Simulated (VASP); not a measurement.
# Yb (Im-3m) in VASP: single point with BLYP

Aim: the single point of Yb with BLYP.

All numbers are computed with VASP 6.6.1; they aren't measurements. Logs are shortened: lines on timing, memory, paths and dates and some standing lists are left out, and cuts for length are marked.

## Step 1: The cell of the first run

It takes space group Im-3m (No. 229, cubic). The conventional cell has a = 4.174 Å, b = 4.174 Å, c = 4.174 Å, α = 90.00°, β = 90.00°, γ = 90.00°. Within 4.7 Å of Yb (site symmetry m-3m) lie 14 Yb at 3.61 to 4.17 Å.

This isn't the form of Yb at room conditions, which is fcc.

## Step 2: Single point, BLYP

Input file INCAR:

```
SYSTEM = Yb
PREC = Accurate
ENCUT = 600
EDIFF = 1E-6
ISMEAR = -1
SIGMA = 0.1
LREAL = .FALSE.
LASPH = .TRUE.
NELM = 200
ALGO = Normal
ISIF = 2
LWAVE = .FALSE.
LCHARG = .FALSE.
GGA = B5
ALDAX = 1.0
AGGAX = 1.0
AGGAC = 1.0
ALDAC = 0.0
NBANDS = 18
GGA_COMPAT = .FALSE.
LMAXMIX = 6
```

Input file KPOINTS:

```
regular mesh
0
G
  10 10 10
  0 0 0
```

Input file POSCAR:

```
Yb
1.0
   -2.0869015303      2.0869015303      2.0869015303
    2.0869015303     -2.0869015303      2.0869015303
    2.0869015303      2.0869015303     -2.0869015303
Yb
1
Direct
    0.0000000000      0.0000000000      0.0000000000
```

Potentials or basis: VASP PAW PBE potentials, release 64 (Yb).

On the command line:

```
$ cat potpaw_PBE.64/Yb/POTCAR > POTCAR
$ mpirun -np 1 vasp_std > vasp.out
```

OUTCAR:

```text
SYSTEM = Yb
   PREC = Accurate
   ENCUT = 600
   EDIFF = 1E-6
   ISMEAR = -1
   LREAL = .FALSE.
   LASPH = .TRUE.
   NELM = 200
   ISIF = 2
   GGA = B5

 ion  position               nearest neighbor table
   1  0.000  0.000  0.000-

  LATTYP: Found a body centered cubic cell.
 ALAT       =     4.1738030606

  Lattice vectors:

 A1 = (  -2.0869015303,   2.0869015303,   2.0869015303)
 A2 = (   2.0869015303,  -2.0869015303,   2.0869015303)
 A3 = (   2.0869015303,   2.0869015303,  -2.0869015303)

Analysis of symmetry for initial positions (statically):
=====================================================================
 Subroutine PRICEL returns:
 Original cell was already a primitive cell.

 Routine SETGRP: Setting up the symmetry group for a
 body centered cubic supercell.

 Subroutine GETGRP returns: Found 48 space group operations
 (whereof 48 operations were pure point group operations)
 out of a pool of 48 trial point group operations.

The static configuration has the point symmetry O_h .

Analysis of symmetry for dynamics (positions and initial velocities):
=====================================================================
 Subroutine PRICEL returns:
 Original cell was already a primitive cell.

 Routine SETGRP: Setting up the symmetry group for a
 body centered cubic supercell.

 Subroutine GETGRP returns: Found 48 space group operations
 (whereof 48 operations were pure point group operations)
 out of a pool of 48 trial point group operations.

The dynamic configuration has the point symmetry O_h .

 Subroutine INISYM returns: Found 48 space group operations
 (whereof 48 operations are pure point group operations),
 and found     1 'primitive' translations

----------------------------------------------------------------------------------------

                                     Primitive cell

  volume of cell :      36.3551

  direct lattice vectors                    reciprocal lattice vectors
    -2.086901530  2.086901530  2.086901530     0.000000000  0.239589647  0.239589647
     2.086901530 -2.086901530  2.086901530     0.239589647  0.000000000  0.239589647
     2.086901530  2.086901530 -2.086901530     0.239589647  0.239589647  0.000000000

  length of vectors
     3.614619481  3.614619481  3.614619481     0.338830928  0.338830928  0.338830928

  position of ions in fractional coordinates (direct lattice)
     0.000000000  0.000000000  0.000000000

  ion indices of the primitive-cell ions
   primitive index   ion index
                 1           1

----------------------------------------------------------------------------------------

 KPOINTS: regular mesh

Automatic generation of k-mesh.
 Grid dimensions read from file:
 generate k-points for:   10   10   10

 Generating k-lattice:

  Cartesian coordinates                     Fractional coordinates (reciprocal lattice)
     0.000000000  0.023958965  0.023958965     0.100000000  0.000000000  0.000000000
     0.023958965  0.000000000  0.023958965     0.000000000  0.100000000  0.000000000
     0.023958965  0.023958965  0.000000000     0.000000000  0.000000000  0.100000000

  Length of vectors
     0.033883093  0.033883093  0.033883093

  Shift w.r.t. Gamma in fractional coordinates (k-lattice)
     0.000000000  0.000000000  0.000000000

 Subroutine IBZKPT returns following result:
 ===========================================

 Found     47 irreducible k-points:

 Following reciprocal coordinates:
            Coordinates               Weight
  0.000000  0.000000  0.000000      1.000000
  0.100000  0.000000  0.000000     12.000000
  0.200000  0.000000  0.000000     12.000000
  0.300000  0.000000  0.000000     12.000000
  0.400000  0.000000  0.000000     12.000000
  0.500000  0.000000  0.000000      6.000000
[... 16 lines left out ...]
  0.300000  0.300000  0.100000      8.000000
 -0.300000  0.300000  0.100000     24.000000
 [... further k-points ...]
   k-points           NKPTS =     47   k-points in BZ     NKDIM =     47   number of bands    NBANDS=     18
   number of dos      NEDOS =    301   number of ions     NIONS =      1
   total plane-waves  NPLWV =  27000
   dimension x,y,z NGX =    30 NGY =   30 NGZ =   30
   dimension x,y,z NGXF=    60 NGYF=   60 NGZF=   60
   ions per type =               1
   NGX,Y,Z   is equivalent  to a cutoff of  13.80, 13.80, 13.80 a.u.
   NGXF,Y,Z  is equivalent  to a cutoff of  27.60, 27.60, 27.60 a.u.
 SYSTEM =  Yb
   PREC   = accura    normal or accurate (medium, high low for compatibility)
   ISTART =      0    job   : 0-new  1-cont  2-samecut
   ICHARG =      2    charge: 1-file 2-atom 10-const
   ISPIN  =      1    spin polarized calculation?
   LNONCOLLINEAR =      F non collinear calculations
   LSORBIT =      F    spin-orbit coupling
   LASPH  =      T    aspherical Exc in radial PAW
   ENCUT  =  600.0 eV  44.10 Ry    6.64 a.u.   7.22  7.22  7.22*2*pi/ulx,y,z
   NELM   =    200;   NELMIN=  2; NELMDL= -5     # of ELM steps
   EDIFF  = 0.1E-05   stopping-criterion for ELM
   LREAL  =      F    real-space projection
   EDIFFG = 0.1E-04   stopping-criterion for IOM
   NSW    =      0    number of steps for IOM
   IBRION =     -1    ionic relax: 0-MD 1-quasi-New 2-CG
   NFREE  =      0    steps in history (QN), initial steepest desc. (CG)
   ISIF   =      2    stress and relaxation
   ISYM   =      2    0-nonsym 1-usesym 2-fastsym
   POTIM  = 0.5000    time-step for ionic-motion
   TEBEG  =    0.0;   TEEND  =   0.0 temperature during run
   PSTRESS=    0.0 pullay stress
   NELECT =      24.0000    total number of electrons
   NUPDOWN=      -1.0000    fix difference up-down
   EMIN   =  10.00;   EMAX   =-10.00  energy-range for DOS
   EFERMI =   0.00;   METHOD = LEGACY
   ISMEAR =    -1;   SIGMA  =   0.10  broadening in eV -4-tet -1-fermi 0-gaus
   EFERMI_NEDOS =   21; number of points for ismear=-14 and -15
   IALGO  =     38    algorithm
   IMIX   =      4    mixing-type and parameters
     AMIX     =   0.40;   BMIX     =  1.00
     AMIX_MAG =   1.60;   BMIX_MAG =  1.00
  volume/ion in A,a.u.               =      36.36       245.34
  Fermi-wavevector in a.u.,A,eV,Ry     =   1.425465  2.693739 27.646373  2.031951
  Thomas-Fermi vector in A             =   2.545846
   LORBIT       =      0    0 simple, 1 ext, 2 COOP (PROOUT), +10 PAW based schemes
   GGA     = B5    functional components
   LHFCALC =     F    Hartree Fock is set to
   AEXX    =    0.0000 exact exchange contribution
   IVDW    =     0    specifies the selected vdW correction
   LEPSILON=     F    determine dielectric tensor
   LRPA    =     F    only Hartree local field effects (RPA)
 non-spin polarized calculation
  energy-cutoff  :      600.00
  volume of cell :       36.36
 maximum number of plane-waves:      1264
 NGX is ok and might be reduce to    30

 number of electron      24.0000010 magnetization

 Free energy of the ion-electron system (eV)
  ---------------------------------------------------
  ext. energy  EPLUGINS =         0.00000000
  ---------------------------------------------------
  free energy    TOTEN  =        -2.78925253 eV

  energy without entropy =       -2.71735090  energy(sigma->0) =       -2.75330172

 E-fermi :   2.0418     XC(G=0):  -8.9454

 val. band max:        1.9503583899   @ k =  -0.4000   0.5000   0.3000
 cond. band min:       2.0699302356   @ k =  -0.4000  -0.4000   0.2000
 fundamental gap:      0.1195718457
 Fermi energy:         2.0417573612

 k-point     1 :       0.0000    0.0000    0.0000
  band No.  band energies     occupation
      1     -49.5897      2.00000
      2     -21.9811      2.00000
      3     -21.9811      2.00000
      4     -21.9811      2.00000
      5      -3.0363      2.00000
      6       1.4428      1.99501
[... 10 lines left out ...]
     17       6.5533      0.00000
     18      12.8916      0.00000

 k-point     2 :       0.1000    0.0000    0.0000
  band No.  band energies     occupation
      1     -49.5880      2.00000
      2     -22.0142      2.00000
      3     -21.9919      2.00000
      4     -21.9811      2.00000
      5      -2.7933      2.00000
      6       1.4441      1.99494
[... 10 lines left out ...]
     17       6.5583      0.00000
     18      13.1151      0.00000

 k-point     3 :       0.2000    0.0000    0.0000
  band No.  band energies     occupation
      1     -49.5835      2.00000
      2     -22.0994      2.00000
      3     -22.0198      2.00000
      4     -21.9812      2.00000
      5      -2.1053      2.00000
      6       1.4491      1.99468
[... 10 lines left out ...]
     17       6.6157      0.00000
     18      13.1295      0.00000

 k-point     4 :       0.3000    0.0000    0.0000
  band No.  band energies     occupation
      1     -49.5780      2.00000
      2     -22.2021      2.00000
      3     -22.0542      2.00000
      4     -21.9813      2.00000
      5      -1.1093      2.00000
      6       1.4511      1.99457
[... 10 lines left out ...]
     17       6.8023      0.00000
     18      11.6058      0.00000

 k-point     5 :       0.4000    0.0000    0.0000
  band No.  band energies     occupation
      1     -49.5736      2.00000
      2     -22.2832      2.00000
      3     -22.0817      2.00000
      4     -21.9814      2.00000
      5      -0.1104      2.00000
      6       1.4470      1.99479
[... 10 lines left out ...]
     17       8.1506      0.00000
     18      10.0952      0.00000

 k-point     6 :       0.5000    0.0000    0.0000
  band No.  band energies     occupation
      1     -49.5719      2.00000
      2     -22.3138      2.00000
      3     -22.0922      2.00000
      4     -21.9814      2.00000
      5       0.3414      2.00000
      6       1.4446      1.99491
[... 307 lines left out ...]
 k-point    21 :       0.3000    0.2000    0.1000
  band No.  band energies     occupation
      1     -49.5713      2.00000
      2     -22.2446      2.00000
      3     -22.1298      2.00000
      4     -22.0403      2.00000
      5       1.1943      1.99958
      6       1.4728      1.99326
[... 10 lines left out ...]
     17       7.5356      0.00000
     18       9.8135      0.00000

 k-point    22 :      -0.2000    0.2000    0.1000
  band No.  band energies     occupation
      1     -49.5820      2.00000
      2     -22.0993      2.00000
      3     -22.0311      2.00000
      4     -22.0077      2.00000
      5      -1.8780      2.00000
      6       1.4366      1.99530
[... 10 lines left out ...]
     17       7.0769      0.00000
     18      12.6170      0.00000

 k-point    23 :       0.3000    0.3000    0.1000
  band No.  band energies     occupation
      1     -49.5707      2.00000
      2     -22.1908      2.00000
      3     -22.1908      2.00000
      4     -22.0509      2.00000
      5       1.4090      1.99643
      6       1.4827      1.99256
[... 10 lines left out ...]
     17       7.1749      0.00000
     18      10.6619      0.00000

 k-point    24 :      -0.3000    0.3000    0.1000
  band No.  band energies     occupation
      1     -49.5766      2.00000
      2     -22.1975      2.00000
      3     -22.0659      2.00000
      4     -22.0065      2.00000
      5      -0.8952      2.00000
      6       1.4384      1.99522
[... 10 lines left out ...]
     17       7.1189      0.00000
     18      11.0755      0.00000

 [... further k-points ...]

------------------------ aborting loop because EDIFF is reached ----------------------------------------

  FORCE on cell =-STRESS in cart. coord.  units (eV):
  Direction    XX          YY          ZZ          XY          YZ          ZX
  --------------------------------------------------------------------------------------
  -------------------------------------------------------------------------------------
  Total       -0.8599215     -0.8599215     -0.8599215     -0.0000000      0.0000000      0.0000000
  in kB      -37.8968872    -37.8968872    -37.8968872     -0.0000000      0.0000000      0.0000000
  external PRESSURE =     -37.8968872 kB  Pullay stress =       0.0000000 kB

 VOLUME and BASIS-vectors are now :
 -----------------------------------------------------------------------------
  energy-cutoff  :      600.00
  volume of cell :       36.36
      direct lattice vectors                 reciprocal lattice vectors
    -2.086901530  2.086901530  2.086901530     0.000000000  0.239589647  0.239589647
     2.086901530 -2.086901530  2.086901530     0.239589647  0.000000000  0.239589647
     2.086901530  2.086901530 -2.086901530     0.239589647  0.239589647  0.000000000

 POSITION                                       TOTAL-FORCE (eV/Angst)
 -----------------------------------------------------------------------------------
      0.00000      0.00000      0.00000         0.000000      0.000000      0.000000
 -----------------------------------------------------------------------------------
    total drift:                               -0.000000     -0.000000      0.000000

  FREE ENERGIE OF THE ION-ELECTRON SYSTEM (eV)
  ---------------------------------------------------
  free  energy   TOTEN  =        -2.7892525288 eV

  energy  without entropy=       -2.7173509035  energy(sigma->0) =       -2.75330172
```

Wall time 2.8 min (1 thread of Intel Xeon 8481C, shared host); peak memory 0.21 GiB.

What came out:

- Free energy: -2.7893 eV
- Pressure: -3.8 GPa
- Band gap on the k mesh: zero (bands 12 and 13 overlap by 0.54 eV)

Levels at points of the mesh, in eV from the Fermi level:
| k point | band 10 | band 11 | band 12 | band 13 | band 14 | band 15 |
| --- | --- | --- | --- | --- | --- | --- |
| (0.00, 0.00, 0.00) | -0.48 | -0.48 | -0.45 | 2.67 | 2.67 | 2.67 |
| (0.50, 0.00, 0.00) | -0.50 | -0.49 | -0.47 | 0.70 | 1.15 | 4.22 |
| (0.50, 0.50, 0.50) | -0.56 | -0.47 | -0.47 | -0.47 | 5.22 | 5.22 |

Caveat: the cell stands under tension; the PAW data sets were made with another functional, which shifts forces and pressure a little; spin-orbit coupling is left out, which moves the levels of the heavy elements. Spin polarisation is off, so any magnetic state and its effect on volume and gap are missing.

The gap in the log of VASP goes by the Fermi energy; the results here count the filled bands.